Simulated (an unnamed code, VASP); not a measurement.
# Al8H: VASP beside the unnamed code

```xyz
18
Lattice="5.7135 0.0000 0.0000 0.0000 8.0801 0.0000 0.0000 0.0000 22.2433" Properties=species:S:1:pos:R:3 pbc="T T T"
Al    1.4284    2.0200    4.0000
Al    1.4284    6.0601    4.0000
Al    4.2851    2.0200    4.0000
Al    4.2851    6.0601    4.0000
Al    0.0000    0.0000    5.4284
Al    0.0000    4.0401    5.4284
Al    2.8568    0.0000    5.4284
Al    2.8568    4.0401    5.4284
Al    1.4284    2.0200    6.9012
Al    1.4284    6.0601    6.9012
Al    4.2851    2.0200    6.9012
Al    4.2851    6.0601    6.9012
Al    0.0000    0.0000    8.2433
Al    0.0000    4.0401    8.2433
Al    2.8568    0.0000    8.2433
Al    2.8568    4.0401    8.2433
H     1.4284    1.0955    8.6933
H     1.4284    2.9445    8.6933
```

Alike in both runs: task single point; functional PBE; k mesh 5 × 4 × 1; occupations gaussian, width 0.1 eV; no spin polarisation.

|  | VASP | unnamed code |
| --- | --- | --- |
| version | VASP 6.6.1 | unnamed code |
| potentials or method | VASP PAW PBE potentials, release 64 (Al, H) | scalar-relativistic, plane waves, PAW |
| plane-wave cutoff (eV) | 520 | 420 |
| valence electrons in the cell | 50 | 50 |

|  | VASP | unnamed code | unnamed code less VASP |
| --- | --- | --- | --- |
| gap on the k mesh at the Fermi level (eV) | none | none | - |
| rms of the force components (eV/Å) | 0.177 | 0.177 | +0.0005 |

Atom by atom the forces differ by 0.001 eV/Å (rms over components). A gap of «none» marks a metal or a gap that the smearing closes. With one functional, cell and mesh, what is left measures potentials, basis and numerics.

How long it took:

- unnamed code: 33 s of wall time on 1 thread of an Arm Neoverse V2, started by `dft run input.yaml --threads 1 --pin off --max-ram 3072MiB --backend cpu --events-out ev --progress --plain --runs-dir out`.

Each run was timed once on a shared host, so it is rough. A time includes anything else that the run computed. The unnamed code was a development build.
